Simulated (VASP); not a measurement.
# MgGe63 (a cell with a defect) in VASP: notebook

The runs below take MgGe63 (a cell with a defect) through single point, with PBEsol.

All numbers are computed with VASP 6.6.1; they aren't measurements. Logs are shortened: lines on timing, memory, paths and dates and some standing lists are left out, and cuts for length are marked.

### Step 1. The cell of the first run

The cell holds a defect, 64 atoms: a = 11.351 Å, b = 11.351 Å, c = 11.351 Å, α = 90.00°, β = 90.00°, γ = 90.00°.

### Step 2. Single point, PBEsol

Input file INCAR:

```
SYSTEM = MgGe63
PREC = Accurate ; ENCUT = 520
EDIFF = 1E-7 ; ISMEAR = -1
SIGMA = 0.05 ; LREAL = Auto
LASPH = .True. ; NELM = 60
ALGO = Normal ; ISIF = 2
LWAVE = .False. ; LCHARG = .False.
GGA = PS ; NELECT = 886.0
ISYM = 0 ; NBANDS = 480
LUSENCCL = .False.
```

Input file KPOINTS:

```
Automatic mesh
0
Gamma
  1 1 1
  0.25 0.25 0.25
```

Input file POSCAR:

```
MgGe63
1.0
   11.3511840000      0.0000000000      0.0000000000
    0.0000000000     11.3511840000      0.0000000000
    0.0000000000      0.0000000000     11.3511840000
Ge Mg
63 1
Direct
    0.0004870000      0.0001610000      0.0003250000
    0.9994880000      0.9991610000      0.5007010000
    0.9995050000      0.5009670000      0.9991560000
    0.9991890000      0.4995370000      0.4996990000
    0.5010680000      0.9994340000      0.9989930000
    0.4998050000      0.9989070000      0.4996230000
    0.4998310000      0.4995710000      0.9990580000
    0.1261600000      0.1260310000      0.1259080000
    0.1238230000      0.1235660000      0.6242470000
    0.1239500000      0.6238830000      0.1241210000
    0.1256800000      0.6245680000      0.6244340000
    0.6241050000      0.1237270000      0.1239600000
    0.6247030000      0.1256120000      0.6243870000
    0.6247450000      0.6245840000      0.1253770000
    0.6234050000      0.6231610000      0.6235590000
    0.2516410000      0.2514150000      0.0016580000
    0.2503690000      0.2500340000      0.5050690000
    0.2500660000      0.7494810000      0.0000840000
    0.2475900000      0.7515530000      0.4966010000
    0.7499100000      0.2497720000      0.0000790000
    0.7519700000      0.2472570000      0.4966140000
    0.7494470000      0.7491840000      0.9988420000
    0.7488620000      0.7485300000      0.5027860000
    0.3766270000      0.3765090000      0.1282960000
    0.3736830000      0.3738860000      0.6304970000
    0.3754660000      0.8778100000      0.1230690000
    0.3746840000      0.8734690000      0.6250880000
    0.8776460000      0.3755350000      0.1232010000
    0.8735440000      0.3745370000      0.6251400000
    0.8745660000      0.8745060000      0.1247420000
    0.8744320000      0.8745110000      0.6230630000
    0.2516150000      0.0017280000      0.2512520000
    0.2502900000      0.0000900000      0.7499850000
    0.2508400000      0.5051100000      0.2507750000
    0.2475430000      0.4967540000      0.7515180000
    0.7500390000      0.0001400000      0.2501670000
    0.7493400000      0.9991050000      0.7490390000
    0.7518080000      0.4968080000      0.2472510000
    0.7491140000      0.5028030000      0.7490590000
    0.3766960000      0.1281350000      0.3764860000
    0.3758260000      0.1238670000      0.8773550000
    0.3744260000      0.6314520000      0.3735560000
    0.3747850000      0.6249870000      0.8734520000
    0.8781420000      0.1236850000      0.3752460000
    0.8747630000      0.1245940000      0.8745300000
    0.8736820000      0.6249840000      0.3746090000
    0.8749200000      0.6236060000      0.8742800000
    0.0019470000      0.2516820000      0.2511190000
    0.0001910000      0.2500590000      0.7498660000
    0.0001500000      0.7498280000      0.2500910000
    0.9992020000      0.7494730000      0.7488550000
    0.5052260000      0.2505180000      0.2505230000
    0.4969810000      0.2477810000      0.7512090000
    0.4970300000      0.7520560000      0.2469000000
    0.5029260000      0.7489390000      0.7488900000
    0.1284610000      0.3764270000      0.3765930000
    0.1237780000      0.3754630000      0.8776200000
    0.1238510000      0.8775740000      0.3753470000
    0.1249400000      0.8744010000      0.8746010000
    0.6314020000      0.3737940000      0.3737980000
    0.6253320000      0.3745120000      0.8735320000
    0.6253480000      0.8734330000      0.3746050000
    0.6236410000      0.8745540000      0.8743710000
    0.4958360000      0.4956820000      0.4953710000
```

Potentials or basis: VASP PAW PBE potentials, release 64 (Ge_d, Mg).

Started as:

```bash
> cat potpaw_PBE.64/Ge_d/POTCAR potpaw_PBE.64/Mg/POTCAR > POTCAR
> mpirun -np 1 vasp_std > vasp.out
```

OUTCAR:

```text
SYSTEM = MgGe63
   PREC = Accurate
   ENCUT = 520
   EDIFF = 1E-7
   ISMEAR = -1
   LREAL = Auto
   LASPH = .True.
   NELM = 60
   ISIF = 2
   GGA = PS
   NELECT = 886.0
   ISYM = 0

 ion  position               nearest neighbor table
   1  0.000  0.000  0.000-  59 2.46  45 2.46  30 2.46   8 2.47
   2  0.999  0.999  0.501-  58 2.43  44 2.43  31 2.44   9 2.44
   3  1.000  0.501  0.999-  57 2.43  28 2.43  47 2.44  10 2.44
   4  0.999  0.500  0.500-  56 2.46  46 2.46  29 2.46  11 2.47
   5  0.501  0.999  0.999-  26 2.43  41 2.43  63 2.44  12 2.44
   6  0.500  0.999  0.500-  40 2.46  27 2.46  62 2.46  13 2.47
[... 56 lines left out ...]
  63  0.624  0.875  0.874-  55 2.44   5 2.44  37 2.46  22 2.46
  64  0.496  0.496  0.495-  42 2.49  25 2.49  60 2.49  15 2.51

IMPORTANT INFORMATION: All symmetrisations will be switched off!
NOSYMM: (Re-)initialisation of all symmetry stuff for point group C_1.

----------------------------------------------------------------------------------------

                                     Primitive cell

  volume of cell :    1462.5930

  direct lattice vectors                    reciprocal lattice vectors
    11.351184000  0.000000000  0.000000000     0.088096537  0.000000000  0.000000000
     0.000000000 11.351184000  0.000000000     0.000000000  0.088096537  0.000000000
     0.000000000  0.000000000 11.351184000     0.000000000  0.000000000  0.088096537

  length of vectors
    11.351184000 11.351184000 11.351184000     0.088096537  0.088096537  0.088096537

  position of ions in fractional coordinates (direct lattice)
     0.000487000  0.000161000  0.000325000
     0.999488000  0.999161000  0.500701000
     0.999505000  0.500967000  0.999156000
     0.999189000  0.499537000  0.499699000
     0.501068000  0.999434000  0.998993000
     0.499805000  0.998907000  0.499623000
[... 56 lines left out ...]
     0.623641000  0.874554000  0.874371000
     0.495836000  0.495682000  0.495371000

  ion indices of the primitive-cell ions
   primitive index   ion index
                 1           1
                 2           2
                 3           3
                 4           4
                 5           5
                 6           6
[... 56 lines left out ...]
                63          63
                64          64

----------------------------------------------------------------------------------------

 KPOINTS: Automatic mesh

Automatic generation of k-mesh.
 Grid dimensions read from file:
 generate k-points for:    1    1    1

 Generating k-lattice:

  Cartesian coordinates                     Fractional coordinates (reciprocal lattice)
     0.088096537  0.000000000  0.000000000     1.000000000  0.000000000  0.000000000
     0.000000000  0.088096537  0.000000000     0.000000000  1.000000000  0.000000000
     0.000000000  0.000000000  0.088096537     0.000000000  0.000000000  1.000000000

  Length of vectors
     0.088096537  0.088096537  0.088096537

  Shift w.r.t. Gamma in fractional coordinates (k-lattice)
     0.250000000  0.250000000  0.250000000

 Subroutine IBZKPT returns following result:
 ===========================================

 Found      4 irreducible k-points:

 Following reciprocal coordinates:
            Coordinates               Weight
  0.250000  0.250000  0.250000      2.000000
 -0.250000  0.250000  0.250000      2.000000
 -0.250000 -0.250000  0.250000      2.000000
  0.250000 -0.250000  0.250000      2.000000
   k-points           NKPTS =      4   k-points in BZ     NKDIM =      4   number of bands    NBANDS=    480
   number of dos      NEDOS =    301   number of ions     NIONS =     64
   total plane-waves  NPLWV = 592704
   dimension x,y,z NGX =    84 NGY =   84 NGZ =   84
   dimension x,y,z NGXF=   168 NGYF=  168 NGZF=  168
   ions per type =              63   1
   NGX,Y,Z   is equivalent  to a cutoff of  12.30, 12.30, 12.30 a.u.
   NGXF,Y,Z  is equivalent  to a cutoff of  24.60, 24.60, 24.60 a.u.
 SYSTEM =  MgGe63
   PREC   = accura    normal or accurate (medium, high low for compatibility)
[... 38 lines left out ...]
   LRPA    =     F    only Hartree local field effects (RPA)
 non-spin polarized calculation
  energy-cutoff  :      520.00
  volume of cell :     1462.59
 maximum number of plane-waves:     39369
   NGX = 43   NGY = 43   NGZ = 43

 number of electron     885.9999184 magnetization

 Free energy of the ion-electron system (eV)
  ---------------------------------------------------
  ext. energy  EPLUGINS =         0.00000000
  ---------------------------------------------------
  free energy    TOTEN  =      -301.88750565 eV

  energy without entropy =     -301.85667878  energy(sigma->0) =     -301.87209222

 E-fermi :   4.8141     XC(G=0): -10.0845

 val. band max:        4.6224998146   @ k =  -0.2500  -0.2500   0.2500
 cond. band min:       4.9801530138   @ k =   0.2500   0.2500   0.2500
 fundamental gap:      0.3576531991
 Fermi energy:         4.8141147461

 k-point     1 :       0.2500    0.2500    0.2500
  band No.  band energies     occupation
      1     -20.1537      2.00000
      2     -20.1536      2.00000
      3     -20.1527      2.00000
      4     -20.1398      2.00000
      5     -20.1397      2.00000
      6     -20.1332      2.00000
[... 447 lines left out ...]
    454       6.1194      0.00000
    455       6.2278      0.00000

 k-point     2 :      -0.2500    0.2500    0.2500
  band No.  band energies     occupation
      1     -20.1536      2.00000
      2     -20.1536      2.00000
      3     -20.1528      2.00000
      4     -20.1399      2.00000
      5     -20.1398      2.00000
      6     -20.1331      2.00000
[... 447 lines left out ...]
    454       6.1273      0.00000
    455       6.2302      0.00000

 k-point     3 :      -0.2500   -0.2500    0.2500
  band No.  band energies     occupation
      1     -20.1537      2.00000
      2     -20.1535      2.00000
      3     -20.1528      2.00000
      4     -20.1399      2.00000
      5     -20.1398      2.00000
      6     -20.1331      2.00000
[... 447 lines left out ...]
    454       6.1272      0.00000
    455       6.2311      0.00000

 k-point     4 :       0.2500   -0.2500    0.2500
  band No.  band energies     occupation
      1     -20.1537      2.00000
      2     -20.1535      2.00000
      3     -20.1528      2.00000
      4     -20.1399      2.00000
      5     -20.1397      2.00000
      6     -20.1331      2.00000
[... 447 lines left out ...]
    454       6.1274      0.00000
    455       6.2301      0.00000
 [bands above 455 left out]

------------------------ aborting loop because EDIFF is reached ----------------------------------------

  FORCE on cell =-STRESS in cart. coord.  units (eV):
  Direction    XX          YY          ZZ          XY          YZ          ZX
  --------------------------------------------------------------------------------------
  -------------------------------------------------------------------------------------
  Total       21.8131232     21.8179014     21.8023828     -0.9564936     -0.9608584     -0.9578679
  in kB       23.8948850     23.9001192     23.8831195     -1.0477777     -1.0525591     -1.0492832
  external PRESSURE =      23.8927079 kB  Pullay stress =       0.0000000 kB

 VOLUME and BASIS-vectors are now :
 -----------------------------------------------------------------------------
  energy-cutoff  :      520.00
  volume of cell :     1462.59
      direct lattice vectors                 reciprocal lattice vectors
    11.351184000  0.000000000  0.000000000     0.088096537  0.000000000  0.000000000
     0.000000000 11.351184000  0.000000000     0.000000000  0.088096537  0.000000000
     0.000000000  0.000000000 11.351184000     0.000000000  0.000000000  0.088096537

 POSITION                                       TOTAL-FORCE (eV/Angst)
 -----------------------------------------------------------------------------------
      0.00553      0.00183      0.00369         0.008389      0.010449      0.010682
     11.34537     11.34166      5.68355         0.015021      0.018456     -0.015194
     11.34557      5.68657     11.34160         0.016435     -0.016604      0.017756
     11.34198      5.67034      5.67218         0.019428      0.023803      0.024667
      5.68772     11.34476     11.33975        -0.016134      0.016238      0.017729
      5.67338     11.33878      5.67131         0.027416      0.024806      0.026909
[... 56 lines left out ...]
      7.07906      9.92722      9.92515         0.006796      0.023483      0.025015
      5.62833      5.62658      5.62305         0.057827      0.057423      0.057189
 -----------------------------------------------------------------------------------
    total drift:                               -0.013047     -0.025880     -0.024355

  FREE ENERGIE OF THE ION-ELECTRON SYSTEM (eV)
  ---------------------------------------------------
  free  energy   TOTEN  =      -301.8875056537 eV

  energy  without entropy=     -301.8566787814  energy(sigma->0) =     -301.87209222
```

Wall time 8.6 min (1 × NVIDIA H100 80GB with 1 thread of AMD EPYC 7R13 (Zen 3), shared host); peak memory 2.9 GiB.

Results:

- Free energy: -301.8875 eV
- Largest force: 0.150 eV/Å

Forces on the atoms (eV/Å):
```
Ge   0.008  0.010  0.011
Ge   0.015  0.018 -0.015
Ge   0.016 -0.017  0.018
Ge   0.019  0.024  0.025
Ge  -0.016  0.016  0.018
Ge   0.027  0.025  0.027
Ge   0.024  0.023  0.018
Ge  -0.021 -0.024 -0.024
Ge  -0.004 -0.002 -0.010
Ge  -0.002 -0.010 -0.006
Ge  -0.012 -0.019 -0.018
Ge  -0.007 -0.002 -0.005
Ge  -0.020 -0.017 -0.021
Ge  -0.018 -0.016 -0.014
Ge   0.008  0.009  0.011
Ge   0.016  0.014  0.005
Ge   0.008  0.009  0.048
Ge   0.028  0.031  0.015
Ge   0.061  0.038  0.041
Ge   0.026  0.026  0.011
Ge   0.037  0.056  0.037
Ge   0.010  0.012  0.028
Ge   0.014  0.018  0.002
Ge  -0.030 -0.029 -0.024
Ge  -0.079 -0.083 -0.081
Ge  -0.016 -0.047 -0.017
Ge  -0.028 -0.021 -0.031
Ge  -0.038 -0.018 -0.013
Ge  -0.017 -0.023 -0.031
Ge  -0.010 -0.014 -0.008
Ge   0.025  0.025  0.011
Ge   0.014  0.006  0.016
Ge   0.024  0.009  0.026
Ge   0.003  0.049  0.000
Ge   0.053  0.034  0.036
Ge   0.030  0.013  0.023
Ge   0.015  0.026  0.011
Ge   0.039  0.033  0.054
Ge   0.014  0.003  0.010
Ge  -0.031 -0.024 -0.033
Ge  -0.018 -0.019 -0.041
Ge  -0.088 -0.092 -0.079
Ge  -0.023 -0.030 -0.021
Ge  -0.049 -0.024 -0.016
Ge  -0.017 -0.008 -0.016
Ge  -0.021 -0.032 -0.027
Ge   0.022  0.005  0.026
Ge   0.004  0.016  0.014
Ge   0.015  0.024  0.028
Ge   0.015  0.028  0.023
Ge   0.029  0.010  0.015
Ge   0.049  0.005  0.007
Ge   0.029  0.050  0.040
Ge   0.035  0.037  0.056
Ge   0.001  0.009  0.013
Ge  -0.025 -0.029 -0.034
Ge  -0.021 -0.017 -0.046
Ge  -0.025 -0.040 -0.021
Ge  -0.008 -0.012 -0.021
Ge  -0.091 -0.083 -0.085
Ge  -0.033 -0.022 -0.020
Ge  -0.033 -0.020 -0.028
Ge   0.007  0.023  0.025
Mg   0.058  0.057  0.057
```

Caveat: the cell carries a net charge on a neutralising background, which shifts energy and pressure; the cell is charged against a uniform background, so pressure and absolute levels hang on convention; the PAW data sets were made with another functional, which shifts forces and pressure a little.

(Part 1 of 2 ends here.)
